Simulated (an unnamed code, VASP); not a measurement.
SiO2 in VASP and in the unnamed code

File INCAR:

```
  ALGO = Normal
  EDIFF = 1E-6
  EDIFFG = -0.01
  ENCUT = 520
  GGA = PE
  IBRION = 2
  ISIF = 2
  ISMEAR = 0
  KPAR = 2
  LASPH = T
  LCHARG = F
  LREAL = F
  LWAVE = F
  NELM = 100
  NSW = 60
  PREC = Accurate
  SIGMA = 0.02
```

File KPOINTS:

```
k-points
0
Gamma
  6 6 4
```

POSCAR

```
SiO2
1.0
    5.0690738885      0.0000000000      0.0000000000
   -2.5345369442      4.3899467611      0.0000000000
    0.0000000000      0.0000000000      8.5584885400
Si O
4 8
Direct
    0.6666666700      0.3333333300      0.9371258000
    0.6666666700      0.3333333300      0.5628742000
    0.3333333300      0.6666666700      0.0628742000
    0.3333333300      0.6666666700      0.4371258000
    0.0000000000      0.4212587400      0.0000000000
    0.4212587400      0.4212587400      0.5000000000
    0.5787412600      0.0000000000      0.5000000000
    0.5787412600      0.5787412600      0.0000000000
    0.0000000000      0.5787412600      0.5000000000
    0.6666666700      0.3333333300      0.7500000000
    0.3333333300      0.6666666700      0.2500000000
    0.4212587400      0.0000000000      0.0000000000
```

Input for the unnamed code:

```yaml
crystal:
  lattice:
    - [5.0690738885, 0.0, 0.0]
    - [-2.5345369442, 4.3899467611, 0.0]
    - [0.0, 0.0, 8.55848854]
  atoms:
    - { symbol: Si, position: [0.66666667, 0.33333333, 0.9371258] }
    - { symbol: Si, position: [0.66666667, 0.33333333, 0.5628742] }
    - { symbol: Si, position: [0.33333333, 0.66666667, 0.0628742] }
    - { symbol: Si, position: [0.33333333, 0.66666667, 0.4371258] }
    - { symbol: O, position: [0.0, 0.42125874, 0.0] }
    - { symbol: O, position: [0.42125874, 0.42125874, 0.5] }
    - { symbol: O, position: [0.57874126, 0.0, 0.5] }
    - { symbol: O, position: [0.57874126, 0.57874126, 0.0] }
    - { symbol: O, position: [0.0, 0.57874126, 0.5] }
    - { symbol: O, position: [0.66666667, 0.33333333, 0.75] }
    - { symbol: O, position: [0.33333333, 0.66666667, 0.25] }
    - { symbol: O, position: [0.42125874, 0.0, 0.0] }
basis:
  ecutwfc: 420
kpoints:
  mp_grid: { grid: [6, 6, 4] }
hamiltonian:
  xc: pbe
scf:
  occupations: { method: gaussian, width: 0.02 }
output:
  forces: true
  stress: true
  eigenvalues: true
relax:
  adjacent_minimum: "off"
  f_tol: 0.01
  max_steps: 40
```

Alike in both runs: task relaxation of the atoms; functional PBE; k mesh 6 × 6 × 4; occupations gaussian, width 0.02 eV; no spin polarisation.

|  | VASP | unnamed code |
| --- | --- | --- |
| version | VASP 6.6.1 | unnamed code |
| potentials or method | VASP PAW PBE potentials, release 64 (Si, O) | scalar-relativistic, plane waves, PAW |
| plane-wave cutoff (eV) | 520 | 420 |
| valence electrons in the cell | 64 | 64 |

```tsv
	VASP	unnamed code	unnamed code less VASP
gap on the k mesh at the Fermi level, each at its own relaxed structure (eV)	5.48	5.48	0.000
```

The unnamed code's warnings: stress scf threshold loose.

Run times:

|  | VASP | unnamed code |
| --- | --- | --- |
| wall time | not given | 35 s |
| run on | 2 cores (one MPI rank each) | 2 threads |
| processor | Intel Xeon Platinum 8375C (Ice Lake) | Intel Xeon Platinum 8259CL (Skylake/Cascade Lake) |
| launch command | `mpirun -np 2 vasp_std > vasp.out` | `dft run input.yaml --threads 2 --pin off --max-ram 5120MiB --backend cpu --events-out ev --progress --plain --runs-dir out` |

Each time is that of a single run on a shared host, so it is rough. The unnamed code's time covers its whole relaxation, of 5 steps. The unnamed code was a development build.
